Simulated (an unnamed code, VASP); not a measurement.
# Si3N4 in VASP and in the unnamed code

The input POSCAR:

```
Si3N4
1.0
    7.7853000000      0.0000000000      0.0000000000
   -3.8926500000      6.7422675761      0.0000000000
    0.0000000000      0.0000000000      5.6431000000
Si N
12 16
Direct
    0.0823915753      0.5119873904      0.6830241054
    0.4880126096      0.5704041849      0.6830241054
    0.4295958151      0.9176084247      0.6830241054
    0.5119873904      0.0823915753      0.1830241054
    0.5704041849      0.4880126096      0.1830241054
    0.9176084247      0.4295958151      0.1830241054
    0.2535015908      0.1674893085      0.4754958725
    0.8325106915      0.0860122823      0.4754958725
    0.9139877177      0.7464984092      0.4754958725
    0.1674893085      0.2535015908      0.9754958725
    0.0860122823      0.8325106915      0.9754958725
    0.7464984092      0.9139877177      0.9754958725
    0.0000000000      0.0000000000      0.4764225587
    0.0000000000      0.0000000000     -0.0235774413
    0.3333333333      0.6666666667      0.6259883648
    0.6666666667      0.3333333333      0.1259883648
    0.6556892522      0.6101497419      0.4558555715
    0.3898502581      0.0455395103      0.4558555715
    0.9544604897      0.3443107478      0.4558555715
    0.6101497419      0.6556892522      0.9558555715
    0.0455395103      0.3898502581      0.9558555715
    0.3443107478      0.9544604897      0.9558555715
    0.3153877306      0.3186699841      0.7220541427
    0.6813300159     -0.0032822535      0.7220541427
    1.0032822535      0.6846122694      0.7220541427
    0.3186699841      0.3153877306      0.2220541427
   -0.0032822535      0.6813300159      0.2220541427
    0.6846122694      1.0032822535      0.2220541427
```

The input INCAR.step1:

```
  ALGO = Normal
  EDIFF = 1E-4
  ENCUT = 520
  GGA = PE
  ISMEAR = -1
  LASPH = True
  LCHARG = False
  LREAL = Auto
  LWAVE = True
  NBANDS = 84
  NELM = 100
  PREC = Accurate
  SIGMA = 0.02
```

Contents of INCAR.step2:

```
  ALGO = Normal
  EDIFF = 1E-8
  ENCUT = 520
  ISIF = 2
  ISMEAR = -1
  ISTART = 1
  LASPH = True
  LCHARG = False
  LEFG = True
  LMIXTAU = True
  LREAL = Auto
  LWAVE = False
  METAGGA = R2SCAN
  NBANDS = 84
  NELM = 100
  PREC = Accurate
  SIGMA = 0.02
```

File KPOINTS:

```
k-points
0
Gamma
  4 4 5
```

Input for the unnamed code:

```yaml
crystal:
  lattice:
    - [7.7853, 0.0, 0.0]
    - [-3.89265, 6.7422675761, 0.0]
    - [0.0, 0.0, 5.6431]
  atoms:
    - { symbol: Si, position: [0.0823915753, 0.5119873904, 0.6830241054] }
    - { symbol: Si, position: [0.4880126096, 0.5704041849, 0.6830241054] }
    - { symbol: Si, position: [0.4295958151, 0.9176084247, 0.6830241054] }
    - { symbol: Si, position: [0.5119873904, 0.0823915753, 0.1830241054] }
    - { symbol: Si, position: [0.5704041849, 0.4880126096, 0.1830241054] }
    - { symbol: Si, position: [0.9176084247, 0.4295958151, 0.1830241054] }
    - { symbol: Si, position: [0.2535015908, 0.1674893085, 0.4754958725] }
    - { symbol: Si, position: [0.8325106915, 0.0860122823, 0.4754958725] }
    - { symbol: Si, position: [0.9139877177, 0.7464984092, 0.4754958725] }
    - { symbol: Si, position: [0.1674893085, 0.2535015908, 0.9754958725] }
    - { symbol: Si, position: [0.0860122823, 0.8325106915, 0.9754958725] }
    - { symbol: Si, position: [0.7464984092, 0.9139877177, 0.9754958725] }
    - { symbol: "N", position: [0.0, 0.0, 0.4764225587] }
    - { symbol: "N", position: [0.0, 0.0, -0.0235774413] }
    - { symbol: "N", position: [0.3333333333, 0.6666666667, 0.6259883648] }
    - { symbol: "N", position: [0.6666666667, 0.3333333333, 0.1259883648] }
    - { symbol: "N", position: [0.6556892522, 0.6101497419, 0.4558555715] }
    - { symbol: "N", position: [0.3898502581, 0.0455395103, 0.4558555715] }
    - { symbol: "N", position: [0.9544604897, 0.3443107478, 0.4558555715] }
    - { symbol: "N", position: [0.6101497419, 0.6556892522, 0.9558555715] }
    - { symbol: "N", position: [0.0455395103, 0.3898502581, 0.9558555715] }
    - { symbol: "N", position: [0.3443107478, 0.9544604897, 0.9558555715] }
    - { symbol: "N", position: [0.3153877306, 0.3186699841, 0.7220541427] }
    - { symbol: "N", position: [0.6813300159, -0.0032822535, 0.7220541427] }
    - { symbol: "N", position: [1.0032822535, 0.6846122694, 0.7220541427] }
    - { symbol: "N", position: [0.3186699841, 0.3153877306, 0.2220541427] }
    - { symbol: "N", position: [-0.0032822535, 0.6813300159, 0.2220541427] }
    - { symbol: "N", position: [0.6846122694, 1.0032822535, 0.2220541427] }
kpoints:
  mp_grid: { grid: [4, 4, 5] }
scf:
  occupations: { method: fermi_dirac, width: 0.02 }
hamiltonian:
  xc: r2scan
  pseudopotentials: { kind: paw }
output:
  forces: true
  stress: true
  populations: true
  efg:
    quadrupole_moments_barn: { "N": 0.02044 }
    contact_densities: true
```

Alike in both runs: task electric field gradients; functional r2SCAN; k mesh 4 × 4 × 5; occupations fermi-dirac, width 0.02 eV; no spin polarisation.

|  | VASP | unnamed code |
| --- | --- | --- |
| version | VASP 6.6.1 | unnamed code |
| potentials or method | VASP PAW PBE potentials, release 64 (Si, N) | plane-wave PAW, scalar-relativistic |
| plane-wave cutoff (eV) | 520 | 500 |
| valence electrons in the cell | 128 | 128 |

```tsv
	VASP	unnamed code	unnamed code less VASP
gap on the k mesh at the Fermi level (eV)	5.29	5.29	+0.002
pressure (GPa)	-3.5	-3.3	+0.16
traceless stress, the component that is largest in VASP (GPa)	-0.07	-0.05	+0.028
rms of the force components (eV/Å)	0.047	0.047	-0.0009
size of Vzz on the site where it differs most (V/Å²)	35.1	38.2	+3.04
```

VASP's potentials were made for PBE, not for r2SCAN. Atom by atom the forces differ by 0.004 eV/Å (rms over components).

Run times:

|  | VASP | unnamed code |
| --- | --- | --- |
| wall time | not given | 134 s |
| run on | 1 core | 1 thread |
| processor | Intel Xeon 6975P-C (Granite Rapids) | Arm Neoverse V1 |
| launch command | `mpirun -np 1 vasp_std > vasp.out` | `dft run input.yaml --threads 1 --pin off --max-ram 2560MiB --backend cpu --events-out ev --progress --plain --runs-dir out` |

Each run was timed once on a shared host, so it is rough. A time includes anything else that the run computed. The unnamed code was a development build.
